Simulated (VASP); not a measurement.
# GeSbTe3 (P4/mmm) in VASP: further runs

The runs below take GeSbTe3 through single point, relaxation of cell and atoms, with PBE.

All numbers are computed with VASP 6.6.1; they aren't measurements. Logs are shortened: lines on timing, memory, paths and dates and some standing lists are left out, and cuts for length are marked.

## Step 1: The cell of the first run

The structure is tetragonal, space group P4/mmm (No. 123). The conventional cell has a = 4.868 Å, b = 4.868 Å, c = 6.807 Å, α = 90.00°, β = 90.00°, γ = 90.00°. Within 3.2 Å of Ge (site symmetry 4/mmm) lie 4 Te at 2.43 Å. Within 3.2 Å of Sb (site symmetry 4/mmm) lie 4 Te at 2.43 Å. Within 3.2 Å of Te (site symmetry mmm) lie 2 Ge at 2.43 Å and 2 Sb at 2.43 Å. Te (site symmetry 4/mmm) has 2 Ge at 3.40 Å and 8 Te at 4.18 Å within 4.5 Å.

The cell was generated, and may not be a known phase.

## Step 2: Single point, PBE

INCAR reads:

```
PREC = Accurate ; ENCUT = 520
EDIFF = 1E-6 ; ISMEAR = 0
SIGMA = 0.1 ; LREAL = F
LASPH = T ; NELM = 80
ALGO = Normal ; ISIF = 2
LWAVE = F ; LCHARG = F
GGA = PE ; NBANDS = 26
```

KPOINTS reads:

```
Automatic mesh
0
Gamma
  4 4 4
```

POSCAR reads:

```
GeSbTe3
1.0
    4.8676460800      0.0000000000      0.0000000000
    0.0000000000      4.8676460800      0.0000000000
    0.0000000000      0.0000000000      6.8068023600
Ge Sb Te
1 1 3
Direct
    0.5000000000      0.5000000000      0.5000000000
    0.0000000000      0.0000000000      0.5000000000
    0.0000000000      0.5000000000      0.5000000000
    0.5000000000      0.0000000000      0.5000000000
    0.5000000000      0.5000000000      0.0000000000
```

Potentials or basis: VASP PAW PBE potentials, release 64 (Ge_d, Sb, Te).

Launch:

```
cat potpaw_PBE.64/Ge_d/POTCAR potpaw_PBE.64/Sb/POTCAR potpaw_PBE.64/Te/POTCAR > POTCAR
mpirun -np 1 vasp_std > vasp.out
```

OUTCAR:

```text
PREC = Accurate
   ENCUT = 520
   EDIFF = 1E-6
   ISMEAR = 0
   LREAL = F
   LASPH = T
   NELM = 80
   ISIF = 2
   GGA = PE

 ion  position               nearest neighbor table
   1  0.500  0.500  0.500-   3 2.43   4 2.43   4 2.43   3 2.43
   2  0.000  0.000  0.500-   3 2.43   4 2.43   3 2.43   4 2.43
   3  0.000  0.500  0.500-   1 2.43   2 2.43   2 2.43   1 2.43   4 3.44   4 3.44   4 3.44   4 3.44

   4  0.500  0.000  0.500-   1 2.43   2 2.43   1 2.43   2 2.43   3 3.44   3 3.44   3 3.44   3 3.44

   5  0.500  0.500  0.000-

  LATTYP: Found a simple tetragonal cell.
 ALAT       =     4.8676460800
 C/A-ratio  =     1.3983765968

  Lattice vectors:

 A1 = (   4.8676460800,   0.0000000000,   0.0000000000)
 A2 = (   0.0000000000,   4.8676460800,   0.0000000000)
 A3 = (   0.0000000000,   0.0000000000,   6.8068023600)

Analysis of symmetry for initial positions (statically):
=====================================================================
 Subroutine PRICEL returns:
 Original cell was already a primitive cell.

 Routine SETGRP: Setting up the symmetry group for a
 simple tetragonal supercell.

 Subroutine GETGRP returns: Found 16 space group operations
 (whereof 16 operations were pure point group operations)
 out of a pool of 16 trial point group operations.

The static configuration has the point symmetry D_4h.

Analysis of symmetry for dynamics (positions and initial velocities):
=====================================================================
 Subroutine PRICEL returns:
 Original cell was already a primitive cell.

 Routine SETGRP: Setting up the symmetry group for a
 simple tetragonal supercell.

 Subroutine GETGRP returns: Found 16 space group operations
 (whereof 16 operations were pure point group operations)
 out of a pool of 16 trial point group operations.

The dynamic configuration has the point symmetry D_4h.

 Subroutine INISYM returns: Found 16 space group operations
 (whereof 16 operations are pure point group operations),
 and found     1 'primitive' translations

----------------------------------------------------------------------------------------

                                     Primitive cell

  volume of cell :     161.2802

  direct lattice vectors                    reciprocal lattice vectors
     4.867646080  0.000000000  0.000000000     0.205438108  0.000000000  0.000000000
     0.000000000  4.867646080  0.000000000     0.000000000  0.205438108  0.000000000
     0.000000000  0.000000000  6.806802360     0.000000000  0.000000000  0.146911861

  length of vectors
     4.867646080  4.867646080  6.806802360     0.205438108  0.205438108  0.146911861

  position of ions in fractional coordinates (direct lattice)
     0.500000000  0.500000000  0.500000000
     0.000000000  0.000000000  0.500000000
     0.000000000  0.500000000  0.500000000
     0.500000000  0.000000000  0.500000000
     0.500000000  0.500000000  0.000000000

  ion indices of the primitive-cell ions
   primitive index   ion index
                 1           1
                 2           2
                 3           3
                 4           4
                 5           5

----------------------------------------------------------------------------------------

 KPOINTS: Automatic mesh

Automatic generation of k-mesh.
 Grid dimensions read from file:
 generate k-points for:    4    4    4

 Generating k-lattice:

  Cartesian coordinates                     Fractional coordinates (reciprocal lattice)
     0.051359527  0.000000000  0.000000000     0.250000000  0.000000000  0.000000000
     0.000000000  0.051359527  0.000000000     0.000000000  0.250000000  0.000000000
     0.000000000  0.000000000  0.036727965     0.000000000  0.000000000  0.250000000

  Length of vectors
     0.051359527  0.051359527  0.036727965

  Shift w.r.t. Gamma in fractional coordinates (k-lattice)
     0.000000000  0.000000000  0.000000000

 Subroutine IBZKPT returns following result:
 ===========================================

 Found     18 irreducible k-points:

 Following reciprocal coordinates:
            Coordinates               Weight
  0.000000  0.000000  0.000000      1.000000
  0.250000  0.000000  0.000000      4.000000
  0.500000  0.000000  0.000000      2.000000
  0.250000  0.250000  0.000000      4.000000
  0.500000  0.250000  0.000000      4.000000
  0.500000  0.500000  0.000000      1.000000
[... 10 lines left out ...]
  0.500000  0.250000  0.500000      4.000000
  0.500000  0.500000  0.500000      1.000000
   k-points           NKPTS =     18   k-points in BZ     NKDIM =     18   number of bands    NBANDS=     26
   number of dos      NEDOS =    301   number of ions     NIONS =      5
   total plane-waves  NPLWV =  69984
   dimension x,y,z NGX =    36 NGY =   36 NGZ =   54
   dimension x,y,z NGXF=    72 NGYF=   72 NGZF=  108
   ions per type =               1   1   3
   NGX,Y,Z   is equivalent  to a cutoff of  12.30, 12.30, 13.19 a.u.
[... 65 lines left out ...]

 k-point     1 :       0.0000    0.0000    0.0000
  band No.  band energies     occupation
      1     -20.2301      2.00000
      2     -20.1466      2.00000
      3     -20.1280      2.00000
      4     -20.0986      2.00000
      5     -20.0986      2.00000
      6     -11.4728      2.00000
[... 18 lines left out ...]
     25       9.6667      0.00000
     26      11.1181      0.00000

 k-point     2 :       0.2500    0.0000    0.0000
  band No.  band energies     occupation
      1     -20.2307      2.00000
      2     -20.1480      2.00000
      3     -20.1275      2.00000
      4     -20.0997      2.00000
      5     -20.0986      2.00000
      6     -11.0794      2.00000
[... 18 lines left out ...]
     25       9.6903      0.00000
     26      10.5410      0.00000

 k-point     3 :       0.5000    0.0000    0.0000
  band No.  band energies     occupation
      1     -20.2312      2.00000
      2     -20.1494      2.00000
      3     -20.1271      2.00000
      4     -20.1008      2.00000
      5     -20.0986      2.00000
      6     -10.0772      2.00000
[... 18 lines left out ...]
     25      10.1719      0.00000
     26      10.4329      0.00000

 k-point     4 :       0.2500    0.2500    0.0000
  band No.  band energies     occupation
      1     -20.2311      2.00000
      2     -20.1495      2.00000
      3     -20.1272      2.00000
      4     -20.0997      2.00000
      5     -20.0997      2.00000
      6     -10.6900      2.00000
[... 18 lines left out ...]
     25      10.8058      0.00000
     26      11.0017      0.00000

 k-point     5 :       0.5000    0.2500    0.0000
  band No.  band energies     occupation
      1     -20.2314      2.00000
      2     -20.1510      2.00000
      3     -20.1268      2.00000
      4     -20.1008      2.00000
      5     -20.0997      2.00000
      6      -9.6894      2.00000
[... 18 lines left out ...]
     25      10.8735      0.00000
     26      11.6234      0.00000

 k-point     6 :       0.5000    0.5000    0.0000
  band No.  band energies     occupation
      1     -20.2317      2.00000
      2     -20.1525      2.00000
      3     -20.1265      2.00000
      4     -20.1008      2.00000
      5     -20.1008      2.00000
      6      -8.8628      2.00000
[... 253 lines left out ...]
 k-point    15 :       0.5000    0.0000    0.5000
  band No.  band energies     occupation
      1     -20.2312      2.00000
      2     -20.1494      2.00000
      3     -20.1271      2.00000
      4     -20.1008      2.00000
      5     -20.0986      2.00000
      6     -10.0761      2.00000
[... 18 lines left out ...]
     25      10.2209      0.00000
     26      10.8511      0.00000

 k-point    16 :       0.2500    0.2500    0.5000
  band No.  band energies     occupation
      1     -20.2311      2.00000
      2     -20.1495      2.00000
      3     -20.1272      2.00000
      4     -20.0997      2.00000
      5     -20.0997      2.00000
      6     -10.6861      2.00000
[... 18 lines left out ...]
     25      10.9766      0.00000
     26      11.1355      0.00000

 k-point    17 :       0.5000    0.2500    0.5000
  band No.  band energies     occupation
      1     -20.2314      2.00000
      2     -20.1510      2.00000
      3     -20.1268      2.00000
      4     -20.1008      2.00000
      5     -20.0997      2.00000
      6      -9.6883      2.00000
[... 18 lines left out ...]
     25      11.1254      0.00000
     26      11.4145      0.00000

 k-point    18 :       0.5000    0.5000    0.5000
  band No.  band energies     occupation
      1     -20.2317      2.00000
      2     -20.1525      2.00000
      3     -20.1265      2.00000
      4     -20.1008      2.00000
      5     -20.1008      2.00000
      6      -8.8614      2.00000
[... 18 lines left out ...]
     25       7.7430      0.00000
     26      10.4848      0.00000

------------------------ aborting loop because EDIFF is reached ----------------------------------------

  FORCE on cell =-STRESS in cart. coord.  units (eV):
  Direction    XX          YY          ZZ          XY          YZ          ZX
  --------------------------------------------------------------------------------------
  -------------------------------------------------------------------------------------
  Total       48.7173043     48.7173043     -4.3646644      0.0000000     -0.0000000      0.0000000
  in kB      483.9636054    483.9636054    -43.3591047      0.0000000     -0.0000000      0.0000000
  external PRESSURE =     308.1893687 kB  Pullay stress =       0.0000000 kB

 VOLUME and BASIS-vectors are now :
 -----------------------------------------------------------------------------
  energy-cutoff  :      520.00
  volume of cell :      161.28
      direct lattice vectors                 reciprocal lattice vectors
     4.867646080  0.000000000  0.000000000     0.205438108  0.000000000  0.000000000
     0.000000000  4.867646080  0.000000000     0.000000000  0.205438108  0.000000000
     0.000000000  0.000000000  6.806802360     0.000000000  0.000000000  0.146911861

 POSITION                                       TOTAL-FORCE (eV/Angst)
 -----------------------------------------------------------------------------------
      2.43382      2.43382      3.40340         0.000000      0.000000      0.000000
      0.00000      0.00000      3.40340         0.000000      0.000000      0.000000
      0.00000      2.43382      3.40340         0.000000      0.000000      0.000000
      2.43382      0.00000      3.40340         0.000000      0.000000      0.000000
      2.43382      2.43382      0.00000         0.000000      0.000000      0.000000
 -----------------------------------------------------------------------------------
    total drift:                                0.000000      0.000000      0.000000

  FREE ENERGIE OF THE ION-ELECTRON SYSTEM (eV)
  ---------------------------------------------------
  free  energy   TOTEN  =        -7.5546052773 eV

  energy  without entropy=       -7.5206861007  energy(sigma->0) =       -7.53764569
```

It took 53 s on 1 thread of Intel Xeon Platinum 8488C (Sapphire Rapids), shared host; peak memory 0.29 GiB.

What came out:

```
Free energy            : -7.5546 eV
Pressure               : 30.8 GPa
Band gap on the k mesh : zero (an odd number of electrons rules out a gap without spin polarisation)
```

Stress tensor (GPa, compression positive):
```
48.40  0.00  0.00
 0.00 48.40  0.00
 0.00  0.00 -4.34
```

Caveat: the stress differs along the axes, from -4 to 48 GPa; spin-orbit coupling is left out, which moves the levels of the heavy elements; an odd number of electrons without spin polarisation forces a metal; a magnetic or distorted state may lie lower.

## Step 3: Single point, PBE

This run uses another cell than the first one, of 38.34 Å³/atom.

INCAR reads:

```
  PREC = Accurate
  ENCUT = 520
  EDIFF = 1E-6
  ISMEAR = 0
  SIGMA = 0.1
  LREAL = F
  LASPH = T
  NELM = 80
  ALGO = Normal
  ISIF = 2
  LWAVE = F
  LCHARG = F
  GGA = PE
  NBANDS = 26
```

KPOINTS is that of step 2.

POSCAR: that of step 2 with these lines changed.

```diff
@@ -2,5 +2,5 @@
 1.0
-    4.8676460800      0.0000000000      0.0000000000
-    0.0000000000      4.8676460800      0.0000000000
-    0.0000000000      0.0000000000      6.8068023600
+    5.9270683551      0.0000000000      0.0000000000
+    0.0000000000      5.9270683551      0.0000000000
+    0.0000000000      0.0000000000      5.4566464328
 Ge Sb Te
```

Potentials or basis: VASP PAW PBE potentials, release 64 (Ge_d, Sb, Te).

Launch:

```
cat potpaw_PBE.64/Ge_d/POTCAR potpaw_PBE.64/Sb/POTCAR potpaw_PBE.64/Te/POTCAR > POTCAR
mpirun -np 1 vasp_std > vasp.out
```

It took 70 s on 1 thread of Intel Xeon Platinum 8488C (Sapphire Rapids), shared host; peak memory 0.35 GiB.

Results (log left out):

```
Free energy            : -16.5513 eV
Pressure               : -0.1 GPa
Band gap on the k mesh : zero (an odd number of electrons rules out a gap without spin polarisation)
```

Levels at points of the mesh, in eV from the Fermi level:
| k point | band 15 | band 16 | band 17 | band 18 | band 19 | band 20 | band 21 | band 22 |
| --- | --- | --- | --- | --- | --- | --- | --- | --- |
| (0.00, 0.00, 0.00) | -3.07 | -1.69 | -0.87 | -0.03 | -0.03 | 1.44 | 3.44 | 3.70 |
| (0.50, 0.00, 0.00) | -1.67 | -1.21 | -0.85 | -0.33 | -0.01 | 0.62 | 1.28 | 2.04 |
| (0.50, 0.50, 0.00) | -1.34 | -1.24 | -0.99 | -0.52 | -0.11 | 0.05 | 0.05 | 0.11 |
| (0.00, 0.00, 0.50) | -2.68 | -1.25 | -1.04 | -1.04 | 0.75 | 0.94 | 2.25 | 3.65 |
| (0.50, 0.00, 0.50) | -1.38 | -0.99 | -0.98 | -0.30 | 0.61 | 0.80 | 1.58 | 1.77 |
| (0.50, 0.50, 0.50) | -0.95 | -0.86 | 0.03 | 0.03 | 0.15 | 0.57 | 0.57 | 0.67 |

Caveat: spin-orbit coupling is left out, which moves the levels of the heavy elements; an odd number of electrons without spin polarisation forces a metal; a magnetic or distorted state may lie lower.

## Step 4: Relaxation of cell and atoms, PBE

INCAR reads:

```
ALGO = Normal ; EDIFF = 1E-7
EDIFFG = -0.04 ; ENCUT = 600
GGA = PE ; IBRION = 2
ISIF = 3 ; ISMEAR = 0
LASPH = T ; LCHARG = F
LREAL = F ; LWAVE = F
NELM = 100 ; NSW = 90
PREC = Accurate ; SIGMA = 0.1
```

KPOINTS reads:

```
k-points
0
Gamma
  4 4 4
```

POSCAR: that of step 3 with these lines changed.

```diff
@@ -2,5 +2,5 @@
 1.0
-    5.9270683551      0.0000000000      0.0000000000
-    0.0000000000      5.9270683551      0.0000000000
-    0.0000000000      0.0000000000      5.4566464328
+    4.8676460800      0.0000000000      0.0000000000
+    0.0000000000      4.8676460800      0.0000000000
+    0.0000000000      0.0000000000      6.8068023600
 Ge Sb Te
```

Launch:

```
cat potpaw_PBE.64/Ge_d/POTCAR potpaw_PBE.64/Sb/POTCAR potpaw_PBE.64/Te/POTCAR > POTCAR
mpirun -np 1 vasp_std > vasp.out
```

Run time: 13 min. Hardware: 1 thread of Intel Xeon Platinum 8488C (Sapphire Rapids), shared host; peak memory 0.36 GiB.

Results (log left out):

```yaml
Free_energy: -16.5450 eV
Relaxed_volume: 38.20 Å³/atom
Relaxed_cell: a = 5.913 Å, b = 5.913 Å, c = 5.463 Å, α = 90.00°, β = 90.00°, γ = 90.00°
Space_group_after_relaxing_to_0.1_Å: P4/mmm (No. 123)
Energy_gained_by_relaxing: 1798.0 meV/atom
Ionic_steps: 10
Pressure_after_relaxing: 0.1 GPa
Band_gap_on_the_k_mesh: zero (an odd number of electrons rules out a gap without spin polarisation)
```

Stress tensor (GPa, compression positive):
```
 0.14  0.00  0.00
 0.00  0.14  0.00
 0.00  0.00 -0.06
```

The path:
```tsv
step	energy change (eV)	largest force (eV/Å)	pressure (GPa)	volume (Å³)
1	0.0000	0.0000	30.82	161.28
2	-5.1750	0.0000	-5.00	333.89
3	-8.1164	0.0000	-2.26	238.13
4	-8.1384	0.0000	-1.88	234.87
5	-8.1467	0.0000	-1.34	230.87
6	-8.1462	0.0000	-1.55	232.37
7	-8.4114	0.0000	-1.54	221.49
8	-8.9845	0.0000	0.40	188.70
9	-8.9798	0.0000	-0.29	193.82
10	-8.9898	0.0000	0.07	190.98
```

Final structure:
```
Ge Sb Te
1.0
     5.91255    0.00000    0.00000
     0.00000    5.91255    0.00000
     0.00000    0.00000    5.46303
Ge Sb Te
1 1 3
Direct
  0.50000 0.50000 0.50000
  0.00000 0.00000 0.50000
  0.00000 0.50000 0.50000
  0.50000 0.00000 0.50000
  0.50000 0.50000 0.00000
```

Levels at points of the mesh, in eV from the Fermi level:
```csv
k point,band 15,band 16,band 17,band 18,band 19,band 20,band 21,band 22
"(0.00, 0.00, 0.00)",-3.09,-1.71,-0.89,-0.03,-0.03,1.46,3.43,3.70
"(0.50, 0.00, 0.00)",-1.67,-1.21,-0.86,-0.33,-0.02,0.62,1.31,2.04
"(0.50, 0.50, 0.00)",-1.34,-1.25,-0.99,-0.54,-0.10,0.06,0.06,0.12
"(0.00, 0.00, 0.50)",-2.70,-1.26,-1.03,-1.03,0.75,0.92,2.25,3.63
"(0.50, 0.00, 0.50)",-1.38,-1.00,-0.98,-0.30,0.61,0.80,1.60,1.78
"(0.50, 0.50, 0.50)",-0.96,-0.86,0.03,0.03,0.17,0.57,0.57,0.68
```

Caveat: the volume moved by over 15 % at a fixed basis, so the end points are rough; the highest band is partly filled, so the run has too few bands; spin-orbit coupling is left out, which moves the levels of the heavy elements; an odd number of electrons without spin polarisation forces a metal; a magnetic or distorted state may lie lower.

## Step 5: Overview

| task | cell | cutoff (eV) | gap on the mesh (eV) | pressure (GPa) |
| --- | --- | --- | --- | --- |
| single point | a = 4.868, b = 4.868, c = 6.807 Å, 5 atoms | 520 | none | 30.8 |
| single point | a = 5.927, b = 5.927, c = 5.457 Å, 5 atoms | 520 | none | -0.1 |
| relaxation of cell and atoms | relaxed from a = 4.868, b = 4.868, c = 6.807 Å, 5 atoms | 600 | none | 0.1 |

Alike in all rows: level PBE; potentials or basis VASP PAW PBE potentials, release 64 (Ge_d, Sb, Te); no spin polarisation; k mesh 4 × 4 × 4; smearing gaussian 0.1 eV.

Caveats: spin-orbit coupling is left out, which moves the levels of the heavy elements; an odd number of electrons without spin polarisation forces a metal; a magnetic or distorted state may lie lower; the stress differs along the axes, from -4 to 48 GPa (at least some runs); the volume moved by over 15 % at a fixed basis, so the end points are rough (at least some runs); the highest band is partly filled, so the run has too few bands (at least some runs).

Total energies depend on the potentials used, so only differences within one code and one set of settings carry meaning.
